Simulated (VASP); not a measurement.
# Mn2ZnAs2 (P-3m1) in VASP: further runs, part 2 of 2

VASP 6.6.1. The steps go on from the part before.

## Step 4: Single point, PBE

This run uses another cell than the first one, of 21.04 Å³/atom.

INCAR reads:

```
PREC = Accurate ; ENCUT = 520
EDIFF = 1E-7 ; ISMEAR = 0
SIGMA = 0.1 ; LREAL = F
LASPH = T ; NELM = 60
ALGO = Fast ; ISIF = 2
LWAVE = F ; LCHARG = F
GGA = PE ; NBANDS = 32
```

KPOINTS reads:

```
regular mesh
0
Gamma
  12 12 6
```

POSCAR reads:

```
Mn2ZnAs2
1.0
    4.2313170291      0.0000000000      0.0000000000
   -2.1156585145      3.6644280387      0.0000000000
    0.0000000000      0.0000000000      6.7841449188
Mn Zn As
2 1 2
Direct
    0.3333333333      0.6666666667      0.3694400000
    0.6666666667      0.3333333333      0.6305600000
    0.0000000000      0.0000000000      0.0000000000
    0.3333333333      0.6666666667      0.7679300000
    0.6666666667      0.3333333333      0.2320700000
```

Potentials or basis: VASP PAW PBE potentials, release 64 (Mn_pv, Zn, As).

Command:

```bash
> cat potpaw_PBE.64/Mn_pv/POTCAR potpaw_PBE.64/Zn/POTCAR potpaw_PBE.64/As/POTCAR > POTCAR
> mpirun -np 1 vasp_std > vasp.out
```

OUTCAR:

```text
PREC = Accurate
   ENCUT = 520
   EDIFF = 1E-7
   ISMEAR = 0
   LREAL = F
   LASPH = T
   NELM = 60
   ISIF = 2
   GGA = PE

 ion  position               nearest neighbor table
   1  0.333  0.667  0.369-   5 2.61   5 2.61   5 2.61   4 2.70   2 3.02   2 3.02   2 3.02
   2  0.667  0.333  0.631-   4 2.61   4 2.61   4 2.61   5 2.70   1 3.02   1 3.02   1 3.02
   3  0.000  0.000  0.000-   4 2.91   5 2.91   5 2.91   4 2.91   5 2.91   4 2.91
   4  0.333  0.667  0.768-   2 2.61   2 2.61   2 2.61   1 2.70   3 2.91   3 2.91   3 2.91
   5  0.667  0.333  0.232-   1 2.61   1 2.61   1 2.61   2 2.70   3 2.91   3 2.91   3 2.91

  LATTYP: Found a hexagonal cell.
 ALAT       =     4.2313170291
 C/A-ratio  =     1.6033175657

  Lattice vectors:

 A1 = (   4.2313170291,   0.0000000000,   0.0000000000)
 A2 = (  -2.1156585145,   3.6644280387,   0.0000000000)
 A3 = (   0.0000000000,   0.0000000000,   6.7841449188)

Analysis of symmetry for initial positions (statically):
=====================================================================
 Subroutine PRICEL returns:
 Original cell was already a primitive cell.

[... 179 lines left out ...]
 cond. band min:       3.6922454924   @ k =   0.1667   0.0833   0.3333
 fundamental gap:      0.0016594172
 Fermi energy:         3.6909737355

 k-point     1 :       0.0000    0.0000    0.0000
  band No.  band energies     occupation
      1     -44.0582      2.00000
      2     -44.0582      2.00000
      3     -44.0377      2.00000
      4     -44.0377      2.00000
      5     -43.9633      2.00000
      6     -43.9421      2.00000
[... 829 lines left out ...]
     31       6.8432      0.00000
     32       8.2086      0.00000

 [... further k-points ...]

------------------------ aborting loop because EDIFF is reached ----------------------------------------

  FORCE on cell =-STRESS in cart. coord.  units (eV):
  Direction    XX          YY          ZZ          XY          YZ          ZX
  --------------------------------------------------------------------------------------
  -------------------------------------------------------------------------------------
  Total      -11.6464800    -11.6464800    -13.0318544     -0.0000000     -0.0000000     -0.0000000
  in kB     -177.3896961   -177.3896961   -198.4905902     -0.0000000     -0.0000000     -0.0000000
  external PRESSURE =    -184.4233274 kB  Pullay stress =       0.0000000 kB

 VOLUME and BASIS-vectors are now :
 -----------------------------------------------------------------------------
  energy-cutoff  :      520.00
  volume of cell :      105.19
      direct lattice vectors                 reciprocal lattice vectors
     4.231317029  0.000000000  0.000000000     0.236333036  0.136446942  0.000000000
    -2.115658515  3.664428039  0.000000000     0.000000000  0.272893884  0.000000000
     0.000000000  0.000000000  6.784144919     0.000000000  0.000000000  0.147402512

 POSITION                                       TOTAL-FORCE (eV/Angst)
 -----------------------------------------------------------------------------------
     -0.00000      2.44295      2.50633         0.000000      0.000000      0.861839
      2.11566      1.22148      4.27781         0.000000      0.000000     -0.861839
      0.00000      0.00000      0.00000        -0.000000      0.000000      0.000000
     -0.00000      2.44295      5.20975        -0.000000      0.000000     -2.039870
      2.11566      1.22148      1.57440        -0.000000      0.000000      2.039870
 -----------------------------------------------------------------------------------
    total drift:                                0.000000      0.000000      0.000000

  FREE ENERGIE OF THE ION-ELECTRON SYSTEM (eV)
  ---------------------------------------------------
  free  energy   TOTEN  =       -25.0455063475 eV

  energy  without entropy=      -24.9801457380  energy(sigma->0) =      -25.01282604
```

OSZICAR:

```text
N       E                     dE             d eps       ncg     rms          rms(c)
DAV:   1     0.418039651939E+03    0.41804E+03   -0.25693E+04  6872   0.169E+03
DAV:   2     0.241027259018E+01   -0.41563E+03   -0.39975E+03  6456   0.435E+02
DAV:   3    -0.279436676380E+02   -0.30354E+02   -0.28784E+02  8008   0.123E+02
DAV:   4    -0.287506678687E+02   -0.80700E+00   -0.80403E+00  6920   0.190E+01
DAV:   5    -0.287640922905E+02   -0.13424E-01   -0.13419E-01  7896   0.270E+00    0.176E+01
RMM:   6    -0.445113381178E+02   -0.15747E+02   -0.91669E+01  6766   0.615E+01    0.483E+01
RMM:   7    -0.250936601836E+02    0.19418E+02   -0.21225E+01  6407   0.292E+01    0.305E+00
RMM:   8    -0.250545252621E+02    0.39135E-01   -0.82599E-01  6493   0.358E+00    0.165E+00
RMM:   9    -0.250511966727E+02    0.33286E-02   -0.14681E-01  7817   0.166E+00    0.982E-01
RMM:  10    -0.250449202014E+02    0.62765E-02   -0.25465E-02  7142   0.104E+00    0.307E-01
RMM:  11    -0.250453321568E+02   -0.41196E-03   -0.60242E-03  8067   0.364E-01    0.157E-01
RMM:  12    -0.250454791084E+02   -0.14695E-03   -0.11798E-03  8817   0.188E-01    0.728E-02
RMM:  13    -0.250455057479E+02   -0.26639E-04   -0.24738E-04  8154   0.872E-02    0.244E-02
RMM:  14    -0.250455065345E+02   -0.78665E-06   -0.75716E-05  7346   0.540E-02    0.125E-02
RMM:  15    -0.250455056911E+02    0.84344E-06   -0.19581E-05  7383   0.287E-02    0.400E-03
RMM:  16    -0.250455061870E+02   -0.49593E-06   -0.67126E-06  7849   0.126E-02    0.203E-03
RMM:  17    -0.250455063375E+02   -0.15051E-06   -0.11623E-06  6789   0.547E-03    0.963E-04
RMM:  18    -0.250455063475E+02   -0.10025E-07   -0.20995E-07  4570   0.262E-03
   1 F= -.25045506E+02 E0= -.25012826E+02  d E =-.653606E-01
```

stdout:

```text
POSCAR found type information on POSCAR MnZnAs
 POSCAR found :  3 types and       5 ions
 scaLAPACK will be used
 LDA part: xc-table for (Slater+PW92), standard interpolation
 POSCAR, INCAR and KPOINTS ok, starting setup
 FFT: planning ... GRIDC
 FFT: planning ... GRID_SOFT
 FFT: planning ... GRID
 WAVECAR not read
 entering main loop
```

It took 5.4 min on 1 thread of Intel Xeon 8481C, shared host; peak memory 0.46 GiB.

What came out:

```yaml
Free_energy: -25.0455 eV
Pressure: -18.4 GPa
Largest_force: 2.040 eV/Å
Band_gap_on_the_k_mesh: zero (bands 24 and 25 overlap by 0.21 eV)
```

Forces on the atoms (eV/Å):
```
Mn   0.000  0.000  0.862
Mn   0.000  0.000 -0.862
Zn   0.000  0.000  0.000
As   0.000  0.000 -2.040
As   0.000  0.000  2.040
```

Levels at points of the mesh, in eV from the Fermi level:
```
           k point  band 22  band 23  band 24  band 25  band 26  band 27
(0.00, 0.00, 0.00)     0.02     0.03     0.03     0.28     1.59     1.67
(0.50, 0.00, 0.00)    -0.48    -0.24    -0.05     0.07     0.09     0.18
(0.00, 0.00, 0.50)    -0.03     0.07     0.07     0.41     1.66     1.66
(0.50, 0.00, 0.50)    -0.71    -0.48    -0.06    -0.01     0.18     0.35
```

Caveat: the cell stands under tension; the run has no spin polarisation; forces of over 1 eV/Å act on the atoms, so gaps and moduli don't describe the material at rest.

## Step 5: Single point, PBE

INCAR is that of step 4.

KPOINTS is that of step 4.

POSCAR, as its differences from that of step 4:

```diff
@@ -2,5 +2,5 @@
 1.0
-    4.2313170291      0.0000000000      0.0000000000
-   -2.1156585145      3.6644280387      0.0000000000
-    0.0000000000      0.0000000000      6.7841449188
+    4.3315035354      0.0000000000      0.0000000000
+   -2.1657517677      3.7511920982      0.0000000000
+    0.0000000000      0.0000000000      6.9447757042
 Mn Zn As
```

Potentials or basis: VASP PAW PBE potentials, release 64 (Mn_pv, Zn, As).

Command:

```bash
> cat potpaw_PBE.64/Mn_pv/POTCAR potpaw_PBE.64/Zn/POTCAR potpaw_PBE.64/As/POTCAR > POTCAR
> mpirun -np 1 vasp_std > vasp.out
```

OUTCAR:

```text
PREC = Accurate
   ENCUT = 520
   EDIFF = 1E-7
   ISMEAR = 0
   LREAL = F
   LASPH = T
   NELM = 60
   ISIF = 2
   GGA = PE

 ion  position               nearest neighbor table
   1  0.333  0.667  0.369-   5 2.68   5 2.68   5 2.68   4 2.77   2 3.09   2 3.09   2 3.09
   2  0.667  0.333  0.631-   4 2.68   4 2.68   4 2.68   5 2.77   1 3.09   1 3.09   1 3.09
   3  0.000  0.000  0.000-   4 2.98   5 2.98   4 2.98   5 2.98   5 2.98   4 2.98
   4  0.333  0.667  0.768-   2 2.68   2 2.68   2 2.68   1 2.77   3 2.98   3 2.98   3 2.98
[... 1046 lines left out ...]
  --------------------------------------------------------------------------------------
  -------------------------------------------------------------------------------------
  Total      -12.9781437    -12.9781437    -14.0136312     -0.0000000      0.0000000      0.0000000
  in kB     -184.2709854   -184.2709854   -198.9734201     -0.0000000      0.0000000      0.0000000
  external PRESSURE =    -189.1717969 kB  Pullay stress =       0.0000000 kB

 VOLUME and BASIS-vectors are now :
 -----------------------------------------------------------------------------
  energy-cutoff  :      520.00
  volume of cell :      112.84
      direct lattice vectors                 reciprocal lattice vectors
     4.331503535  0.000000000  0.000000000     0.230866717  0.133290961  0.000000000
    -2.165751768  3.751192098  0.000000000     0.000000000  0.266581922  0.000000000
     0.000000000  0.000000000  6.944775704     0.000000000  0.000000000  0.143993131

 POSITION                                       TOTAL-FORCE (eV/Angst)
 -----------------------------------------------------------------------------------
     -0.00000      2.50079      2.56568        -0.000000     -0.000000      0.862144
      2.16575      1.25040      4.37910         0.000000      0.000000     -0.862144
      0.00000      0.00000      0.00000        -0.000000      0.000000      0.000000
     -0.00000      2.50079      5.33310         0.000000      0.000000     -2.049568
      2.16575      1.25040      1.61167        -0.000000      0.000000      2.049568
 -----------------------------------------------------------------------------------
    total drift:                                0.000000      0.000000      0.000000

  FREE ENERGIE OF THE ION-ELECTRON SYSTEM (eV)
  ---------------------------------------------------
  free  energy   TOTEN  =       -24.1498305475 eV

  energy  without entropy=      -24.0731794670  energy(sigma->0) =      -24.11150501
```

OSZICAR:

```text
N       E                     dE             d eps       ncg     rms          rms(c)
DAV:   1     0.407834848491E+03    0.40783E+03   -0.25611E+04  6936   0.165E+03
DAV:   2     0.250387838999E+01   -0.40533E+03   -0.39063E+03  6472   0.426E+02
DAV:   3    -0.272026045117E+02   -0.29706E+02   -0.28108E+02  8048   0.119E+02
DAV:   4    -0.280099526194E+02   -0.80735E+00   -0.80229E+00  6952   0.184E+01
DAV:   5    -0.280232541787E+02   -0.13302E-01   -0.13296E-01  7800   0.262E+00    0.181E+01
RMM:   6    -0.484785153666E+02   -0.20455E+02   -0.10636E+02  6815   0.664E+01    0.546E+01
RMM:   7    -0.242068599359E+02    0.24272E+02   -0.23929E+01  6405   0.306E+01    0.287E+00
RMM:   8    -0.241603606881E+02    0.46499E-01   -0.10053E+00  6470   0.369E+00    0.177E+00
RMM:   9    -0.241546497971E+02    0.57109E-02   -0.17504E-01  7418   0.175E+00    0.949E-01
RMM:  10    -0.241492727613E+02    0.53770E-02   -0.20557E-02  7580   0.839E-01    0.377E-01
RMM:  11    -0.241496321473E+02   -0.35939E-03   -0.66278E-03  8284   0.381E-01    0.190E-01
RMM:  12    -0.241498123285E+02   -0.18018E-03   -0.13954E-03  9158   0.202E-01    0.814E-02
RMM:  13    -0.241498305949E+02   -0.18266E-04   -0.22229E-04  9011   0.837E-02    0.226E-02
RMM:  14    -0.241498316056E+02   -0.10107E-05   -0.55690E-05  7515   0.478E-02    0.150E-02
RMM:  15    -0.241498303802E+02    0.12254E-05   -0.16424E-05  7405   0.254E-02    0.633E-03
RMM:  16    -0.241498304067E+02   -0.26552E-07   -0.44292E-06  7632   0.111E-02    0.190E-03
RMM:  17    -0.241498304905E+02   -0.83803E-07   -0.10073E-06  6974   0.520E-03    0.752E-04
RMM:  18    -0.241498305475E+02   -0.56998E-07   -0.25241E-07  4807   0.293E-03
   1 F= -.24149831E+02 E0= -.24111505E+02  d E =-.766511E-01
```

Run time: 6 min. Hardware: 1 thread of Intel Xeon 8481C, shared host; peak memory 0.49 GiB.

What came out:

```
Free energy            : -24.1498 eV
Pressure               : -18.9 GPa
Largest force          : 2.050 eV/Å
Band gap on the k mesh : zero (bands 24 and 25 overlap by 0.19 eV)
```

Forces in eV/Å, atoms in the order of the input:
```
Mn   0.000  0.000  0.862
Mn   0.000  0.000 -0.862
Zn   0.000  0.000  0.000
As   0.000  0.000 -2.050
As   0.000  0.000  2.050
```

Caveat: the cell stands under tension; the run has no spin polarisation; forces of over 1 eV/Å act on the atoms, so gaps and moduli don't describe the material at rest. Spin polarisation is off, so any magnetic state and its effect on volume and gap are missing.

## Step 6: Summary

```tsv
spin	cell	gap on the mesh (eV)	pressure (GPa)	largest force (eV/Å)
collinear, antiferromagnetic start	a = 4.332, b = 4.332, c = 6.945 Å, angles 90.0, 90.0, 120.0°, 5 atoms	none	-8.7	0.66
off	a = 4.153, b = 4.153, c = 6.658 Å, angles 90.0, 90.0, 120.0°, 5 atoms	none	-17.2	2.00
off	a = 4.231, b = 4.231, c = 6.784 Å, angles 90.0, 90.0, 120.0°, 5 atoms	none	-18.4	2.04
off	a = 4.332, b = 4.332, c = 6.945 Å, angles 90.0, 90.0, 120.0°, 5 atoms	none	-18.9	2.05
```

Alike in all rows: task single point; level PBE; potentials or basis VASP PAW PBE potentials, release 64 (Mn_pv, Zn, As); k mesh 12 × 12 × 6; cutoff (eV) 520; smearing gaussian 0.1 eV.

Caveats: the cell stands under tension; forces of over 1 eV/Å act on the atoms, so gaps and moduli don't describe the material at rest (at least some runs); the antiferromagnetic order is the one typed at the start, and another may lie lower (at least some runs).

Total energies depend on the potentials used, so only differences within one code and one set of settings carry meaning.

The gap in the log of VASP goes by the Fermi energy; the results here count the filled bands.